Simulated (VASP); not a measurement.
# ZrSe2 in VASP: single point with revPBE+D3(BJ)

Aim: the single point of ZrSe2 with revPBE+D3(BJ).

Program: VASP 6.6.1. These are calculated values, not measurements. Logs are shortened: lines on timing, memory, paths and dates and some standing lists are left out, and cuts for length are marked.

### 1 The cell of the first run

The cell holds a slab with vacuum, 3 atoms: a = 3.688 Å, b = 3.688 Å, c = 24.260 Å, α = 90.00°, β = 90.00°, γ = 120.00°.

### 2 Single point, revPBE+D3(BJ)

Contents of INCAR:

```
PREC     = Accurate       # precision mode
ENCUT    = 400            # plane-wave cutoff, eV
EDIFF    = 1E-6           # SCF threshold, eV
ISMEAR   = 0              # smearing method
SIGMA    = 0.04           # smearing width, eV
LREAL    = False          # projectors in reciprocal space
LASPH    = True           # aspherical terms in the spheres
NELM     = 120            # most SCF steps
ALGO     = Normal         # electronic algorithm
ISIF     = 2              # what is computed and relaxed
LWAVE    = False          # write WAVECAR
LCHARG   = True           # write CHGCAR
LDIPOL   = True         
IDIPOL   = 3            
DIPOL    = 0.5 0.5 0.616
GGA      = RE             # functional
IVDW     = 12             # dispersion correction
LELF     = True           # ELF
LVHAR    = True         
LVACPOTAV= True         
NBANDS   = 19             # bands
GGA_COMPAT= False        
NELMDL   = -8
```

Contents of KPOINTS:

```
Automatic mesh
0
Gamma
  12 12 1
```

Contents of POSCAR:

```
ZrSe2
1.0
    3.6877910595      0.0000000000      0.0000000000
   -1.8438955297      3.1937207413      0.0000000000
    0.0000000000      0.0000000000     24.2600000000
Se Zr
2 1
Direct
    0.3333333333      0.6666666667      0.5492067338
    0.6666666667      0.3333333333      0.6828450422
    0.0000000000      0.0000000000      0.6157494472
```

Potentials or basis: VASP PAW PBE potentials, release 64 (Se, Zr_sv).

The run is started by

```bash
> cat potpaw_PBE.64/Se/POTCAR potpaw_PBE.64/Zr_sv/POTCAR > POTCAR
> mpirun -np 1 vasp_std > vasp.out
```

OUTCAR:

```text
PREC = Accurate
   ENCUT = 400
   EDIFF = 1E-6
   ISMEAR = 0
   LREAL = False
   LASPH = True
   NELM = 120
   ISIF = 2
   GGA = RE
   IVDW = 12
   NELMDL = -8
 IVDW          = 12

 ion  position               nearest neighbor table
   1  0.333  0.667  0.549-   3 2.67   3 2.67   3 2.67
   2  0.667  0.333  0.683-   3 2.68   3 2.68   3 2.68
   3  0.000  0.000  0.616-   1 2.67   1 2.67   1 2.67   2 2.68   2 2.68   2 2.68

  LATTYP: Found a hexagonal cell.
 ALAT       =     3.6877910595
 C/A-ratio  =     6.5784638036

  Lattice vectors:

 A1 = (   3.6877910595,   0.0000000000,   0.0000000000)
 A2 = (  -1.8438955297,   3.1937207413,   0.0000000000)
 A3 = (   0.0000000000,   0.0000000000,  24.2600000000)

Analysis of symmetry for initial positions (statically):
=====================================================================
 Subroutine PRICEL returns:
 Original cell was already a primitive cell.

 Routine SETGRP: Setting up the symmetry group for a
 hexagonal supercell.

 Subroutine GETGRP returns: Found  6 space group operations
 (whereof  6 operations were pure point group operations)
 out of a pool of 24 trial point group operations.

The static configuration has the point symmetry C_3v.

Analysis of symmetry for dynamics (positions and initial velocities):
=====================================================================
 Subroutine PRICEL returns:
 Original cell was already a primitive cell.

 Routine SETGRP: Setting up the symmetry group for a
 hexagonal supercell.

 Subroutine GETGRP returns: Found  6 space group operations
 (whereof  6 operations were pure point group operations)
 out of a pool of 24 trial point group operations.

The dynamic configuration has the point symmetry C_3v.

 Subroutine INISYM returns: Found  6 space group operations
 (whereof  6 operations are pure point group operations),
 and found     1 'primitive' translations

----------------------------------------------------------------------------------------

                                     Primitive cell

  volume of cell :     285.7288

  direct lattice vectors                    reciprocal lattice vectors
     3.687791059  0.000000000  0.000000000     0.271165037  0.156557207  0.000000000
    -1.843895530  3.193720741  0.000000000     0.000000000  0.313114415  0.000000000
     0.000000000  0.000000000 24.260000000     0.000000000  0.000000000  0.041220115

  length of vectors
     3.687791059  3.687791059 24.260000000     0.313114414  0.313114415  0.041220115

  position of ions in fractional coordinates (direct lattice)
     0.333333333  0.666666667  0.549206734
     0.666666667  0.333333333  0.682845042
     0.000000000  0.000000000  0.615749447

  ion indices of the primitive-cell ions
   primitive index   ion index
                 1           1
                 2           2
                 3           3

----------------------------------------------------------------------------------------

 KPOINTS: Automatic mesh

Automatic generation of k-mesh.
 Grid dimensions read from file:
 generate k-points for:   12   12    1

 Generating k-lattice:

  Cartesian coordinates                     Fractional coordinates (reciprocal lattice)
     0.022597086  0.013046434  0.000000000     0.083333333 -0.000000000  0.000000000
     0.000000000  0.026092868  0.000000000     0.000000000  0.083333333  0.000000000
     0.000000000  0.000000000  0.041220115     0.000000000  0.000000000  1.000000000

  Length of vectors
     0.026092868  0.026092868  0.041220115

  Shift w.r.t. Gamma in fractional coordinates (k-lattice)
     0.000000000  0.000000000  0.000000000

 Subroutine IBZKPT returns following result:
 ===========================================

 Found     19 irreducible k-points:

 Following reciprocal coordinates:
            Coordinates               Weight
  0.000000  0.000000  0.000000      1.000000
  0.083333  0.000000  0.000000      6.000000
  0.166667  0.000000  0.000000      6.000000
  0.250000  0.000000  0.000000      6.000000
  0.333333  0.000000  0.000000      6.000000
  0.416667  0.000000  0.000000      6.000000
[... 11 lines left out ...]
  0.333333  0.250000  0.000000     12.000000
  0.333333  0.333333  0.000000      2.000000
   k-points           NKPTS =     19   k-points in BZ     NKDIM =     19   number of bands    NBANDS=     19
   number of dos      NEDOS =    301   number of ions     NIONS =      3
   total plane-waves  NPLWV =  92160
   dimension x,y,z NGX =    24 NGY =   24 NGZ =  160
   dimension x,y,z NGXF=    48 NGYF=   48 NGZF=  320
   ions per type =               2   1
   NGX,Y,Z   is equivalent  to a cutoff of  10.82, 10.82, 10.96 a.u.
   NGXF,Y,Z  is equivalent  to a cutoff of  21.64, 21.64, 21.93 a.u.
 SYSTEM =  unknown system
   PREC   = accura    normal or accurate (medium, high low for compatibility)
   ISTART =      0    job   : 0-new  1-cont  2-samecut
   ICHARG =      2    charge: 1-file 2-atom 10-const
   ISPIN  =      1    spin polarized calculation?
   LNONCOLLINEAR =      F non collinear calculations
   LSORBIT =      F    spin-orbit coupling
   LASPH  =      T    aspherical Exc in radial PAW
   ENCUT  =  400.0 eV  29.40 Ry    5.42 a.u.   6.01  6.01 39.56*2*pi/ulx,y,z
   NELM   =    120;   NELMIN=  2; NELMDL= -8     # of ELM steps
   EDIFF  = 0.1E-05   stopping-criterion for ELM
   LREAL  =      F    real-space projection
   EDIFFG = 0.1E-04   stopping-criterion for IOM
   NSW    =      0    number of steps for IOM
   IBRION =     -1    ionic relax: 0-MD 1-quasi-New 2-CG
   NFREE  =      0    steps in history (QN), initial steepest desc. (CG)
   ISIF   =      2    stress and relaxation
   ISYM   =      2    0-nonsym 1-usesym 2-fastsym
   POTIM  = 0.5000    time-step for ionic-motion
   TEBEG  =    0.0;   TEEND  =   0.0 temperature during run
   PSTRESS=    0.0 pullay stress
   NELECT =      24.0000    total number of electrons
   NUPDOWN=      -1.0000    fix difference up-down
   EMIN   =  10.00;   EMAX   =-10.00  energy-range for DOS
   EFERMI =   0.00;   METHOD = LEGACY
   ISMEAR =     0;   SIGMA  =   0.04  broadening in eV -4-tet -1-fermi 0-gaus
   EFERMI_NEDOS =   21; number of points for ismear=-14 and -15
   IALGO  =     38    algorithm
   IMIX   =      4    mixing-type and parameters
     AMIX     =   0.40;   BMIX     =  1.00
     AMIX_MAG =   1.60;   BMIX_MAG =  1.00
  volume/ion in A,a.u.               =      95.24       642.73
  Fermi-wavevector in a.u.,A,eV,Ry     =   0.716958  1.354855  6.993792  0.514029
  Thomas-Fermi vector in A             =   1.805514
   LORBIT       =      0    0 simple, 1 ext, 2 COOP (PROOUT), +10 PAW based schemes
   GGA     = RE    functional components
   LHFCALC =     F    Hartree Fock is set to
   AEXX    =    0.0000 exact exchange contribution
   IVDW    =    12    specifies the selected vdW correction
   LEPSILON=     F    determine dielectric tensor
   LRPA    =     F    only Hartree local field effects (RPA)
 non-spin polarized calculation
 Gauss-broadening in eV      SIGMA  =   0.04
  energy-cutoff  :      400.00
  volume of cell :      285.73
 maximum number of plane-waves:      5250
   NGX = 13   NGY = 13   NGZ = 79

 dipolmoment           0.000000      0.000000     -0.000000 electrons x Angstroem

 number of electron      23.9999996 magnetization

 dipolmoment           0.000000      0.000000      0.002104 electrons x Angstroem

 Free energy of the ion-electron system (eV)
  ---------------------------------------------------
  ext. energy  EPLUGINS =         0.00000000
  ---------------------------------------------------
  free energy    TOTEN  =       -18.67283891 eV

  energy without entropy =      -18.67283184  energy(sigma->0) =      -18.67283537

 E-fermi :  -2.5606     XC(G=0):  -2.9289

 val. band max:       -2.6454786540   @ k =   0.0000   0.0000   0.0000
 cond. band min:      -2.4722964298   @ k =   0.5000   0.0000   0.0000
 fundamental gap:      0.1731822242
 Fermi energy:        -2.5606050855

 k-point     1 :       0.0000    0.0000    0.0000
  band No.  band energies     occupation
      1     -52.1229      2.00000
      2     -30.1860      2.00000
      3     -30.0531      2.00000
      4     -30.0531      2.00000
      5     -15.8808      2.00000
      6     -14.9955      2.00000
[... 11 lines left out ...]
     18       1.7838      0.00000
     19       2.2417      0.00000

 k-point     2 :       0.0833    0.0000    0.0000
  band No.  band energies     occupation
      1     -52.1217      2.00000
      2     -30.1822      2.00000
      3     -30.0694      2.00000
      4     -30.0566      2.00000
      5     -15.8130      2.00000
      6     -14.9882      2.00000
[... 11 lines left out ...]
     18       2.0162      0.00000
     19       2.3776      0.00000

 k-point     3 :       0.1667    0.0000    0.0000
  band No.  band energies     occupation
      1     -52.1185      2.00000
      2     -30.1717      2.00000
      3     -30.1135      2.00000
      4     -30.0662      2.00000
      5     -15.6235      2.00000
      6     -14.9670      2.00000
[... 11 lines left out ...]
     18       2.4887      0.00000
     19       2.7311      0.00000

 k-point     4 :       0.2500    0.0000    0.0000
  band No.  band energies     occupation
      1     -52.1141      2.00000
      2     -30.1747      2.00000
      3     -30.1554      2.00000
      4     -30.0792      2.00000
      5     -15.3579      2.00000
      6     -14.9278      2.00000
[... 297 lines left out ...]
     18       4.3664      0.00000
     19       4.4357      0.00000

 k-point    18 :       0.3333    0.2500    0.0000
  band No.  band energies     occupation
      1     -52.1037      2.00000
      2     -30.2460      2.00000
      3     -30.1767      2.00000
      4     -30.1223      2.00000
      5     -14.7995      2.00000
      6     -14.6718      2.00000
[... 11 lines left out ...]
     18       4.4493      0.00000
     19       4.5766      0.00000

 k-point    19 :       0.3333    0.3333    0.0000
  band No.  band energies     occupation
      1     -52.1031      2.00000
      2     -30.2167      2.00000
      3     -30.2156      2.00000
      4     -30.1206      2.00000
      5     -14.7321      2.00000
      6     -14.6909      2.00000
[... 11 lines left out ...]
     18       4.5219      0.00000
     19       5.2437      0.00000

------------------------ aborting loop because EDIFF is reached ----------------------------------------

 vacuum level on the upper side and lower side of the slab       (xc-potential included)        -0.139        -0.161

 Edisp (eV)   -1.64344

 E8    (eV) :    -1.2032

  FORCE on cell =-STRESS in cart. coord.  units (eV):
  Direction    XX          YY          ZZ          XY          YZ          ZX
  --------------------------------------------------------------------------------------
  -------------------------------------------------------------------------------------
  Total       1.01646     1.01646     0.20666     0.00000     0.00000    -0.00000
  in kB       5.69965     5.69965     1.15881     0.00000     0.00000    -0.00000
  external pressure =        4.19 kB  Pullay stress =        0.00 kB

 VOLUME and BASIS-vectors are now :
 -----------------------------------------------------------------------------
  energy-cutoff  :      400.00
  volume of cell :      285.73
      direct lattice vectors                 reciprocal lattice vectors
     3.687791059  0.000000000  0.000000000     0.271165037  0.156557207  0.000000000
    -1.843895530  3.193720741  0.000000000     0.000000000  0.313114415  0.000000000
     0.000000000  0.000000000 24.260000000     0.000000000  0.000000000  0.041220115

 POSITION                                       TOTAL-FORCE (eV/Angst)
 -----------------------------------------------------------------------------------
     -0.00000      2.12915     13.32376         0.000000     -0.000000     -0.129535
      1.84390      1.06457     16.56582        -0.000000      0.000000      0.025966
      0.00000      0.00000     14.93808        -0.000000      0.000000      0.103569
 -----------------------------------------------------------------------------------
    total drift:                                0.000000      0.000000     -0.000192

  FREE ENERGIE OF THE ION-ELECTRON SYSTEM (eV)
  ---------------------------------------------------
  free  energy   TOTEN  =       -20.3162813505 eV

  energy  without entropy=      -20.3162742818  energy(sigma->0) =      -20.31627782

 vacuum level on the upper side and lower side of the slab         2.628         2.595
```

It took 1.9 min on 1 thread of Intel Xeon Platinum 8375C at 2.90GHz (Ice Lake), shared host; peak memory 0.32 GiB.

What came out:

* Free energy: -20.3163 eV
* Largest force: 0.130 eV/Å
* Band gap on the k mesh: 0.17 eV (least direct gap 1.07 eV)
* Dispersion energy per atom: -0.548 eV
* Ionisation potential of the upper face: 5.27 eV

Forces on the atoms (eV/Å):
```
Se   0.000  0.000 -0.130
Se   0.000  0.000  0.026
Zr   0.000  0.000  0.104
```

Levels at points of the mesh, in eV from the valence-band top:
| k point | band 10 | band 11 | band 12 | band 13 | band 14 | band 15 |
| --- | --- | --- | --- | --- | --- | --- |
| (0.00, 0.00, 0.00) | -1.48 | 0.00 | 0.00 | 1.07 | 1.07 | 1.43 |
| (0.50, 0.00, 0.00) | -2.57 | -1.75 | -1.08 | 0.17 | 2.76 | 3.21 |

Caveat: the PAW data sets were made with another functional, which shifts forces and pressure a little.
